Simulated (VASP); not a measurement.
Set up this calculation in VASP 6.6.1, as the native input.

```yaml
Task: single point
Functional: PBE
Dispersion: D4
Potentials_or_basis: VASP PAW PBE potentials, release 64 (I, Cu)
Cutoff: 520 eV
k_mesh: 5 × 5 × 5
Occupations: methfessel-paxton, width 0.025 eV
Spin: non-collinear spin, zero start, spin-orbit coupling
Starting_moments: "[[0, 0, 0], [0, 0, 0]] μB"
Dipole_correction: no
Further_INCAR_settings: ALGO = Normal; EDIFF = 1e-06; NBANDS = 30; ISYM = -1
```

The structure of CuI lies in POSCAR:

```
CuI
1.0
    0.0000000000      3.0315000000      3.0315000000
    3.0315000000      0.0000000000      3.0315000000
    3.0315000000      3.0315000000      0.0000000000
I Cu
1 1
Direct
    0.0002807191      0.0002470724     -0.0005366980
    0.7494395514      0.7495061851      0.7510720765
```

One way to write it, as run:

INCAR

```
SYSTEM = CuI
PREC = Accurate ; ENCUT = 520
EDIFF = 1E-6 ; ISMEAR = 1
SIGMA = 0.025 ; LREAL = .FALSE.
LASPH = .TRUE. ; NELM = 200
ALGO = Normal ; ISIF = 2
LWAVE = .FALSE. ; LCHARG = .FALSE.
LNONCOLLINEAR = .TRUE. ; MAGMOM = 0 0 0 0 0 0
LORBIT = 11 ; LSORBIT = .TRUE.
GGA_COMPAT = .FALSE. ; LORBMOM = .TRUE.
LMAXMIX = 4 ; GGA = PE
IVDW = 13 ; ISYM = -1
NBANDS = 30
```

KPOINTS

```
Automatic mesh
0
G
  5 5 5
  0 0 0
```

Potentials or basis: VASP PAW PBE potentials, release 64 (I, Cu).

Launch:

```console
$ cat potpaw_PBE.64/I/POTCAR potpaw_PBE.64/Cu/POTCAR > POTCAR
$ mpirun -np 1 vasp_ncl > vasp.out
```

It gave:

| Quantity | Value |
| --- | --- |
| Pressure | -1.5 GPa |
| Largest force | 0.014 eV/Å |
| Net moment | 0.00 μB per cell |
| Valence electrons inside the program's atomic spheres | I 4.31; Cu 9.92 |
| Dispersion energy per atom | -0.365 eV |

Run time: 9.9 min on 1 thread of Intel Xeon 8259CL, on a shared host, peak memory 0.52 GiB.
